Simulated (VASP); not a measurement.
Set up this calculation in VASP 6.6.1, as the native input.

| Property | Result |
| --- | --- |
| Task | electric field gradients |
| Functional | r2SCAN |
| Potentials or basis | VASP PAW PBE potentials, release 64 (H, P, O) |
| Cutoff | 520 eV |
| k mesh | 4 × 4 × 2 |
| Occupations | fermi-dirac, width 0.02 eV |
| Spin | no spin polarisation |
| Dipole correction | no |
| Further INCAR settings | LREAL = Auto; ALGO = Normal; EDIFF = 1e-08; NBANDS = 86 |

PH3O4:

```
H P O
1.0
     5.81024    0.00000    0.00000
     0.00000    5.19690    0.00000
    -0.86190    0.00000   10.81795
H P O
12 4 16
Direct
  0.25533 0.14612 0.96987
  0.74467 0.64612 0.53013
  0.74467 0.85388 0.03013
  0.25533 0.35388 0.46987
  0.84858 0.44022 0.16750
  0.15142 0.94022 0.33249
  0.15142 0.55978 0.83249
  0.84858 0.05978 0.66751
  0.44492 0.63913 0.17353
  0.55508 0.13913 0.32647
  0.55508 0.36087 0.82647
  0.44492 0.86087 0.67353
  0.20791 0.30356 0.15757
  0.79209 0.80356 0.34243
  0.79209 0.69644 0.84244
  0.20791 0.19644 0.65756
  0.30948 0.12705 0.05709
  0.69052 0.62705 0.44291
  0.69052 0.87295 0.94291
  0.30948 0.37295 0.55709
  0.93968 0.29684 0.13012
  0.06032 0.79684 0.36988
  0.06032 0.70316 0.86988
  0.93968 0.20316 0.63012
  0.29092 0.18947 0.28242
  0.70908 0.68947 0.21758
  0.70908 0.81053 0.71758
  0.29092 0.31053 0.78242
  0.28096 0.58998 0.14186
  0.71904 0.08998 0.35813
  0.71904 0.41002 0.85813
  0.28096 0.91002 0.64187
```

The input as run:

POSCAR

```
PH3O4
1.0
    5.8102370000      0.0000000000      0.0000000000
    0.0000000000      5.1968980000      0.0000000000
   -0.8619020000      0.0000000000     10.8179540000
H P O
12 4 16
Direct
    0.2553250000      0.1461190000      0.9698710000
    0.7446750000      0.6461190000      0.5301290000
    0.7446750000      0.8538810000      0.0301290000
    0.2553250000      0.3538810000      0.4698710000
    0.8485760000      0.4402250000      0.1675050000
    0.1514240000      0.9402250000      0.3324950000
    0.1514240000      0.5597750000      0.8324950000
    0.8485760000      0.0597750000      0.6675050000
    0.4449230000      0.6391290000      0.1735330000
    0.5550770000      0.1391290000      0.3264670000
    0.5550770000      0.3608710000      0.8264670000
    0.4449230000      0.8608710000      0.6735330000
    0.2079130000      0.3035620000      0.1575650000
    0.7920870000      0.8035620000      0.3424350000
    0.7920870000      0.6964380000      0.8424350000
    0.2079130000      0.1964380000      0.6575650000
    0.3094790000      0.1270480000      0.0570940000
    0.6905210000      0.6270480000      0.4429060000
    0.6905210000      0.8729520000      0.9429060000
    0.3094790000      0.3729520000      0.5570940000
    0.9396780000      0.2968390000      0.1301200000
    0.0603220000      0.7968390000      0.3698800000
    0.0603220000      0.7031610000      0.8698800000
    0.9396780000      0.2031610000      0.6301200000
    0.2909220000      0.1894740000      0.2824200000
    0.7090780000      0.6894740000      0.2175800000
    0.7090780000      0.8105260000      0.7175800000
    0.2909220000      0.3105260000      0.7824200000
    0.2809640000      0.5899820000      0.1418650000
    0.7190360000      0.0899820000      0.3581350000
    0.7190360000      0.4100180000      0.8581350000
    0.2809640000      0.9100180000      0.6418650000
```

INCAR.step1

```
SYSTEM = PH3O4
PREC = Accurate
ENCUT = 520
ISMEAR = -1
SIGMA = 0.02
LREAL = Auto
LASPH = .TRUE.
NELM = 100
NBANDS = 86
GGA = PE
ALGO = Normal
EDIFF = 1E-4
LWAVE = .TRUE.
LCHARG = .FALSE.
```

INCAR.step2

```
SYSTEM = PH3O4
PREC = Accurate
ENCUT = 520
EDIFF = 1E-8
ISMEAR = -1
SIGMA = 0.02
LREAL = Auto
LASPH = .TRUE.
NELM = 100
ALGO = Normal
ISIF = 2
LWAVE = .FALSE.
LCHARG = .FALSE.
METAGGA = R2SCAN
LMIXTAU = .TRUE.
LEFG = .TRUE.
NBANDS = 86
ISTART = 1
```

KPOINTS

```
regular mesh
0
G
  4 4 2
  0 0 0
```

Potentials or basis: VASP PAW PBE potentials, release 64 (H, P, O).

Launch:

```console
$ cat potpaw_PBE.64/H/POTCAR potpaw_PBE.64/P/POTCAR potpaw_PBE.64/O/POTCAR > POTCAR
$ cp INCAR.step1 INCAR
$ mpirun -np 1 vasp_std > vasp.out
$ cp INCAR.step2 INCAR
$ mpirun -np 1 vasp_std > vasp.out
```

It gave:

```yaml
Pressure: -4.7 GPa
Largest_force: 0.655 eV/Å
Band_gap_on_the_k_mesh: 6.25 eV
Largest_electric_field_gradient_by_atom: H +38.0, +24.0, +23.3 (each value once); P -27.3; O +138.8, +121.6, +87.9, +119.2 (each value once) V/Å²
```

Caveat: the cell stands under tension; without QUAD_EFG the Cq values of the log hold for a quadrupole moment of 1 mb, not for the nuclei; the PAW data sets were made with another functional, which shifts forces and pressure a little.

Wall time 52 min on 1 thread of AMD EPYC 9R14 (Zen 4), on a shared host, peak memory 0.58 GiB.
